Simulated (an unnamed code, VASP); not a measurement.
InAs in VASP and in the unnamed code

The input INCAR:

```
PREC     = Accurate       # precision mode
ENCUT    = 500            # plane-wave cutoff, eV
EDIFF    = 1E-6           # SCF threshold, eV
ISMEAR   = 0              # smearing method
SIGMA    = 0.15           # smearing width, eV
LREAL    = F              # projectors in reciprocal space
LASPH    = T              # aspherical terms in the spheres
NELM     = 120            # most SCF steps
ALGO     = Normal         # electronic algorithm
ISIF     = 2              # what is computed and relaxed
LWAVE    = F              # write WAVECAR
LCHARG   = T              # write CHGCAR
GGA      = PE             # functional
LELF     = T              # ELF
LVHAR    = T            
NBANDS   = 16             # bands
GGA_COMPAT= F
```

The input KPOINTS:

```
Automatic mesh
0
Gamma
  14 14 14
```

POSCAR

```
InAs
1.0
   -0.0756000000      3.0240000000      3.0240000000
    2.9484000000      0.0000000000      2.9484000000
    3.0240000000      3.0240000000     -0.0756000000
In As
1 1
Direct
    0.0000000000      0.0000000000      0.0000000000
    0.7500000000      0.7500000000      0.7500000000
```

Input for the unnamed code:

```yaml
crystal:
  lattice:
    - [-0.0756, 3.024, 3.024]
    - [2.9484, 0.0, 2.9484]
    - [3.024, 3.024, -0.0756]
  atoms:
    - { symbol: In, position: [0.0, 0.0, 0.0] }
    - { symbol: As, position: [0.75, 0.75, 0.75] }
basis:
  ecutwfc: 420
kpoints:
  mp_grid: { grid: [14, 14, 14] }
hamiltonian:
  xc: pbe
scf:
  occupations: { method: gaussian, width: 0.15 }
output:
  forces: true
  stress: true
  eigenvalues: true
```

Change from the starting cell: strain -0.0500 x Voigt [0, 0, 0, 0, 1, 0], atoms carried along.

Alike in both runs: task single point; functional PBE; k mesh 14 × 14 × 14; occupations gaussian, width 0.15 eV; no spin polarisation.

|  | VASP | unnamed code |
| --- | --- | --- |
| version | VASP 6.6.1 | unnamed code |
| potentials or method | VASP PAW PBE potentials, release 64 (In_d, As), cutoff 500 eV | scalar-relativistic, plane waves, PAW |
| valence electrons in the cell | 18 | 28 |

The unnamed code gave:

* gap on the k mesh at the Fermi level (eV): none
* pressure (GPa): 4.1
* traceless stress, the component that is largest in VASP (GPa): 3.20
* rms of the force components (eV/Å): 0.258

Question: Estimate VASP's values.

Answer: gap on the k mesh at the Fermi level (eV): none; pressure (GPa): 4.2; traceless stress, the component that is largest in VASP (GPa): 3.21; rms of the force components (eV/Å): 0.259.

Atom by atom the forces differ by 0.001 eV/Å (rms over components). A gap of «none» marks a metal or a gap that the smearing closes. With one functional, cell and mesh, what is left measures potentials, basis and numerics. VASP's potentials hold 18 valence electrons a cell and the unnamed code's 28, so a difference there can come from the potentials and not from the codes.

Time and hardware:

- unnamed code: 37 s of wall time on 1 thread of an Intel Xeon at 2.7 GHz, started by `dft run input.yaml --threads 1 --pin off --max-ram 2560MiB --backend cpu --events-out ev --progress --plain --runs-dir out`.

Each run was timed once on a host shared with other jobs, which can slow it. A run may also have computed things that aren't shown. The unnamed code was a development build.
